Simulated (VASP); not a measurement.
# SrTiO3 (Pm-3m) in VASP: single point with LDA

Aim: the single point of SrTiO3 with LDA.

All numbers are computed with VASP 6.6.1; they aren't measurements. Logs are shortened: lines on timing, memory, paths and dates and some standing lists are left out, and cuts for length are marked.

### Step 1. The cell of the first run

The structure is cubic, space group Pm-3m (No. 221). The conventional cell has a = 3.967 Å, b = 3.967 Å, c = 3.967 Å, α = 90.00°, β = 90.00°, γ = 90.00°. Within 3.7 Å of Sr (site symmetry m-3m) lie 12 O at 2.81 Å and 8 Ti at 3.44 Å. Within 2.6 Å of Ti (site symmetry m-3m) lie 6 O at 1.98 Å. O (site symmetry 4/mmm) has 2 Ti at 1.98 Å within 2.6 Å.

### Step 2. Single point, LDA (12.49 Å³/atom)

Input file INCAR:

```
ALGO     = Normal         # electronic algorithm
EDIFF    = 1E-6           # SCF threshold, eV
ENCUT    = 600            # plane-wave cutoff, eV
GGA      = CA             # functional
GGA_COMPAT= F            
ISIF     = 2              # what is computed and relaxed
ISMEAR   = 0              # smearing method
LASPH    = T              # aspherical terms in the spheres
LCHARG   = F              # write CHGCAR
LREAL    = F              # projectors in reciprocal space
LWAVE    = F              # write WAVECAR
NBANDS   = 28             # bands
NELM     = 120            # most SCF steps
PREC     = Accurate       # precision mode
SIGMA    = 0.02           # smearing width, eV
```

Input file KPOINTS:

```
k-points
0
Gamma
  8 8 8
```

Input file POSCAR:

```
SrTiO3
1.0
    3.9670933073      0.0000000000      0.0000000000
    0.0000000000      3.9670933073      0.0000000000
    0.0000000000      0.0000000000      3.9670933073
Sr Ti O
1 1 3
Direct
    0.0000000000      0.0000000000      0.0000000000
    0.5000000000      0.5000000000      0.5000000000
    0.5000000000      0.0000000000      0.5000000000
    0.5000000000      0.5000000000      0.0000000000
    0.0000000000      0.5000000000      0.5000000000
```

Potentials or basis: VASP PAW LDA potentials, release 64 (Sr_sv, Ti_sv, O).

The run is started by

```bash
cat potpaw_LDA.64/Sr_sv/POTCAR potpaw_LDA.64/Ti_sv/POTCAR potpaw_LDA.64/O/POTCAR > POTCAR
mpirun -np 1 vasp_std > vasp.out
```

OUTCAR:

```text
EDIFF = 1E-6
   ENCUT = 600
   GGA = CA
   ISIF = 2
   ISMEAR = 0
   LASPH = T
   LREAL = F
   NELM = 120
   PREC = Accurate

 ion  position               nearest neighbor table
   1  0.000  0.000  0.000-   3 2.81   4 2.81   5 2.81   3 2.81   5 2.81   4 2.81   5 2.81   5 2.81
                             3 2.81   4 2.81   3 2.81   4 2.81   2 3.44   2 3.44   2 3.44   2 3.44
   2  0.500  0.500  0.500-   3 1.98   4 1.98   5 1.98   4 1.98   3 1.98   5 1.98   1 3.44   1 3.44
                             1 3.44   1 3.44   1 3.44   1 3.44   1 3.44   1 3.44
   3  0.500  0.000  0.500-   2 1.98   2 1.98   1 2.81   1 2.81   1 2.81   1 2.81
   4  0.500  0.500  0.000-   2 1.98   2 1.98   1 2.81   1 2.81   1 2.81   1 2.81
   5  0.000  0.500  0.500-   2 1.98   2 1.98   1 2.81   1 2.81   1 2.81   1 2.81

  LATTYP: Found a simple cubic cell.
 ALAT       =     3.9670933073

  Lattice vectors:

 A1 = (   3.9670933073,   0.0000000000,   0.0000000000)
 A2 = (   0.0000000000,   3.9670933073,   0.0000000000)
 A3 = (   0.0000000000,   0.0000000000,   3.9670933073)

Analysis of symmetry for initial positions (statically):
=====================================================================
 Subroutine PRICEL returns:
 Original cell was already a primitive cell.

 Routine SETGRP: Setting up the symmetry group for a
 simple cubic supercell.

 Subroutine GETGRP returns: Found 48 space group operations
 (whereof 48 operations were pure point group operations)
 out of a pool of 48 trial point group operations.

The static configuration has the point symmetry O_h .

Analysis of symmetry for dynamics (positions and initial velocities):
=====================================================================
 Subroutine PRICEL returns:
 Original cell was already a primitive cell.

 Routine SETGRP: Setting up the symmetry group for a
 simple cubic supercell.

 Subroutine GETGRP returns: Found 48 space group operations
 (whereof 48 operations were pure point group operations)
 out of a pool of 48 trial point group operations.

The dynamic configuration has the point symmetry O_h .

 Subroutine INISYM returns: Found 48 space group operations
 (whereof 48 operations are pure point group operations),
 and found     1 'primitive' translations

----------------------------------------------------------------------------------------

                                     Primitive cell

  volume of cell :      62.4334

  direct lattice vectors                    reciprocal lattice vectors
     3.967093307  0.000000000  0.000000000     0.252073728  0.000000000  0.000000000
     0.000000000  3.967093307  0.000000000     0.000000000  0.252073728  0.000000000
     0.000000000  0.000000000  3.967093307     0.000000000  0.000000000  0.252073728

  length of vectors
     3.967093307  3.967093307  3.967093307     0.252073728  0.252073728  0.252073728

  position of ions in fractional coordinates (direct lattice)
     0.000000000  0.000000000  0.000000000
     0.500000000  0.500000000  0.500000000
     0.500000000  0.000000000  0.500000000
     0.500000000  0.500000000  0.000000000
     0.000000000  0.500000000  0.500000000

  ion indices of the primitive-cell ions
   primitive index   ion index
                 1           1
                 2           2
                 3           3
                 4           4
                 5           5

----------------------------------------------------------------------------------------

 KPOINTS: k-points

Automatic generation of k-mesh.
 Grid dimensions read from file:
 generate k-points for:    8    8    8

 Generating k-lattice:

  Cartesian coordinates                     Fractional coordinates (reciprocal lattice)
     0.031509216  0.000000000  0.000000000     0.125000000  0.000000000  0.000000000
     0.000000000  0.031509216  0.000000000     0.000000000  0.125000000  0.000000000
     0.000000000  0.000000000  0.031509216     0.000000000  0.000000000  0.125000000

  Length of vectors
     0.031509216  0.031509216  0.031509216

  Shift w.r.t. Gamma in fractional coordinates (k-lattice)
     0.000000000  0.000000000  0.000000000

 Subroutine IBZKPT returns following result:
 ===========================================

 Found     35 irreducible k-points:

 Following reciprocal coordinates:
            Coordinates               Weight
  0.000000  0.000000  0.000000      1.000000
  0.125000  0.000000  0.000000      6.000000
  0.250000  0.000000  0.000000      6.000000
  0.375000  0.000000  0.000000      6.000000
  0.500000  0.000000  0.000000      3.000000
  0.125000  0.125000  0.000000     12.000000
[... 16 lines left out ...]
  0.375000  0.375000  0.125000     24.000000
  0.500000  0.375000  0.125000     24.000000
 [... further k-points ...]
   k-points           NKPTS =     35   k-points in BZ     NKDIM =     35   number of bands    NBANDS=     28
   number of dos      NEDOS =    301   number of ions     NIONS =      5
   total plane-waves  NPLWV =  32768
   dimension x,y,z NGX =    32 NGY =   32 NGZ =   32
   dimension x,y,z NGXF=    64 NGYF=   64 NGZF=   64
   ions per type =               1   1   3
   NGX,Y,Z   is equivalent  to a cutoff of  13.41, 13.41, 13.41 a.u.
   NGXF,Y,Z  is equivalent  to a cutoff of  26.82, 26.82, 26.82 a.u.
 SYSTEM =  unknown system
   PREC   = accura    normal or accurate (medium, high low for compatibility)
   ISTART =      0    job   : 0-new  1-cont  2-samecut
   ICHARG =      2    charge: 1-file 2-atom 10-const
   ISPIN  =      1    spin polarized calculation?
   LNONCOLLINEAR =      F non collinear calculations
   LSORBIT =      F    spin-orbit coupling
   LASPH  =      T    aspherical Exc in radial PAW
   ENCUT  =  600.0 eV  44.10 Ry    6.64 a.u.   7.92  7.92  7.92*2*pi/ulx,y,z
   NELM   =    120;   NELMIN=  2; NELMDL= -5     # of ELM steps
   EDIFF  = 0.1E-05   stopping-criterion for ELM
   LREAL  =      F    real-space projection
   EDIFFG = 0.1E-04   stopping-criterion for IOM
   NSW    =      0    number of steps for IOM
   IBRION =     -1    ionic relax: 0-MD 1-quasi-New 2-CG
   NFREE  =      0    steps in history (QN), initial steepest desc. (CG)
   ISIF   =      2    stress and relaxation
   ISYM   =      2    0-nonsym 1-usesym 2-fastsym
   POTIM  = 0.5000    time-step for ionic-motion
   TEBEG  =    0.0;   TEEND  =   0.0 temperature during run
   PSTRESS=    0.0 pullay stress
   NELECT =      40.0000    total number of electrons
   NUPDOWN=      -1.0000    fix difference up-down
   EMIN   =  10.00;   EMAX   =-10.00  energy-range for DOS
   EFERMI =   0.00;   METHOD = LEGACY
   ISMEAR =     0;   SIGMA  =   0.02  broadening in eV -4-tet -1-fermi 0-gaus
   EFERMI_NEDOS =   21; number of points for ismear=-14 and -15
   IALGO  =     38    algorithm
   IMIX   =      4    mixing-type and parameters
     AMIX     =   0.40;   BMIX     =  1.00
     AMIX_MAG =   1.60;   BMIX_MAG =  1.00
  volume/ion in A,a.u.               =      12.49        84.26
  Fermi-wavevector in a.u.,A,eV,Ry     =   1.411310  2.666989 27.100028  1.991796
  Thomas-Fermi vector in A             =   2.533174
   LORBIT       =      0    0 simple, 1 ext, 2 COOP (PROOUT), +10 PAW based schemes
   GGA     = CA    functional components
   LHFCALC =     F    Hartree Fock is set to
   AEXX    =    0.0000 exact exchange contribution
   IVDW    =     0    specifies the selected vdW correction
   LEPSILON=     F    determine dielectric tensor
   LRPA    =     F    only Hartree local field effects (RPA)
 non-spin polarized calculation
 Gauss-broadening in eV      SIGMA  =   0.02
  energy-cutoff  :      600.00
  volume of cell :       62.43
 maximum number of plane-waves:      2176
 NGX is ok and might be reduce to    32

 number of electron      39.9999979 magnetization

 Free energy of the ion-electron system (eV)
  ---------------------------------------------------
  ext. energy  EPLUGINS =         0.00000000
  ---------------------------------------------------
  free energy    TOTEN  =       -43.96708909 eV

  energy without entropy =      -43.96708909  energy(sigma->0) =      -43.96708909

 E-fermi :   3.5988     XC(G=0): -11.5524

 val. band max:        3.4877461760   @ k =   0.5000   0.5000   0.5000
 cond. band min:       5.1567916938   @ k =   0.0000   0.0000   0.0000
 fundamental gap:      1.6690455178
 Fermi energy:         3.5987820130

 k-point     1 :       0.0000    0.0000    0.0000
  band No.  band energies     occupation
      1     -52.4272      2.00000
      2     -29.1461      2.00000
      3     -29.0489      2.00000
      4     -29.0489      2.00000
      5     -29.0489      2.00000
      6     -13.4701      2.00000
[... 20 lines left out ...]
     27       8.6539      0.00000
     28       9.0678      0.00000

 k-point     2 :       0.1250    0.0000    0.0000
  band No.  band energies     occupation
      1     -52.4270      2.00000
      2     -29.1573      2.00000
      3     -29.0486      2.00000
      4     -29.0486      2.00000
      5     -29.0434      2.00000
      6     -13.4810      2.00000
[... 20 lines left out ...]
     27       8.9213      0.00000
     28       9.4379      0.00000

 k-point     3 :       0.2500    0.0000    0.0000
  band No.  band energies     occupation
      1     -52.4265      2.00000
      2     -29.1820      2.00000
      3     -29.0477      2.00000
      4     -29.0477      2.00000
      5     -29.0321      2.00000
      6     -13.5529      2.00000
[... 20 lines left out ...]
     27       9.5609      0.00000
     28      10.4526      0.00000

 k-point     4 :       0.3750    0.0000    0.0000
  band No.  band energies     occupation
      1     -52.4261      2.00000
      2     -29.2051      2.00000
      3     -29.0469      2.00000
      4     -29.0469      2.00000
      5     -29.0223      2.00000
      6     -13.6604      2.00000
[... 578 lines left out ...]
     27      11.2754      0.00000
     28      11.5610      0.00000

 k-point    23 :       0.3750    0.3750    0.1250
  band No.  band energies     occupation
      1     -52.4249      2.00000
      2     -29.1507      2.00000
      3     -29.0964      2.00000
      4     -29.0603      2.00000
      5     -29.0516      2.00000
      6     -13.1074      2.00000
[... 20 lines left out ...]
     27      11.3253      0.00000
     28      11.7955      0.00000

 k-point    24 :       0.5000    0.3750    0.1250
  band No.  band energies     occupation
      1     -52.4247      2.00000
      2     -29.1423      2.00000
      3     -29.0961      2.00000
      4     -29.0730      2.00000
      5     -29.0531      2.00000
      6     -13.0209      2.00000
[... 20 lines left out ...]
     27      11.3968      0.00000
     28      11.8894      0.00000

 [... further k-points ...]

------------------------ aborting loop because EDIFF is reached ----------------------------------------

  FORCE on cell =-STRESS in cart. coord.  units (eV):
  Direction    XX          YY          ZZ          XY          YZ          ZX
  --------------------------------------------------------------------------------------
  -------------------------------------------------------------------------------------
  Total       -5.3804851     -5.3804851     -5.3804851     -0.0000000     -0.0000000     -0.0000000
  in kB     -138.0749105   -138.0749105   -138.0749105     -0.0000000     -0.0000000     -0.0000000
  external PRESSURE =    -138.0749105 kB  Pullay stress =       0.0000000 kB

 VOLUME and BASIS-vectors are now :
 -----------------------------------------------------------------------------
  energy-cutoff  :      600.00
  volume of cell :       62.43
      direct lattice vectors                 reciprocal lattice vectors
     3.967093307  0.000000000  0.000000000     0.252073728  0.000000000  0.000000000
     0.000000000  3.967093307  0.000000000     0.000000000  0.252073728  0.000000000
     0.000000000  0.000000000  3.967093307     0.000000000  0.000000000  0.252073728

 POSITION                                       TOTAL-FORCE (eV/Angst)
 -----------------------------------------------------------------------------------
      0.00000      0.00000      0.00000         0.000000      0.000000      0.000000
      1.98355      1.98355      1.98355         0.000000      0.000000      0.000000
      1.98355      0.00000      1.98355         0.000000      0.000000      0.000000
      1.98355      1.98355      0.00000         0.000000      0.000000      0.000000
      0.00000      1.98355      1.98355         0.000000      0.000000      0.000000
 -----------------------------------------------------------------------------------
    total drift:                                0.000000     -0.000000     -0.000000

  FREE ENERGIE OF THE ION-ELECTRON SYSTEM (eV)
  ---------------------------------------------------
  free  energy   TOTEN  =       -43.9670890854 eV

  energy  without entropy=      -43.9670890854  energy(sigma->0) =      -43.96708909
```

It took 39 s on 1 thread of Intel Xeon 8481C, shared host; peak memory 0.21 GiB.

What came out:

| Property | Result |
| --- | --- |
| Free energy | -43.9671 eV |
| Pressure | -13.8 GPa |
| Band gap on the k mesh | 1.67 eV (least direct gap 2.05 eV) |

Levels at points of the mesh, in eV from the valence-band top:
| k point | band 16 | band 17 | band 18 | band 19 | band 20 | band 21 | band 22 | band 23 | band 24 | band 25 |
| --- | --- | --- | --- | --- | --- | --- | --- | --- | --- | --- |
| (0.00, 0.00, 0.00) | -1.11 | -1.11 | -0.38 | -0.38 | -0.38 | 1.67 | 1.67 | 1.67 | 4.01 | 4.01 |
| (0.50, 0.00, 0.00) | -2.28 | -2.28 | -1.90 | -0.74 | -0.74 | 1.83 | 3.50 | 3.50 | 4.02 | 6.07 |
| (0.50, 0.50, 0.00) | -2.75 | -1.77 | -1.54 | -1.54 | -0.09 | 3.51 | 3.51 | 3.94 | 4.92 | 7.58 |
| (0.50, 0.50, 0.50) | -3.65 | -3.65 | 0.00 | 0.00 | 0.00 | 4.14 | 4.14 | 4.14 | 6.66 | 6.66 |

Caveat: the cell stands under tension. A k mesh can miss the band edges.
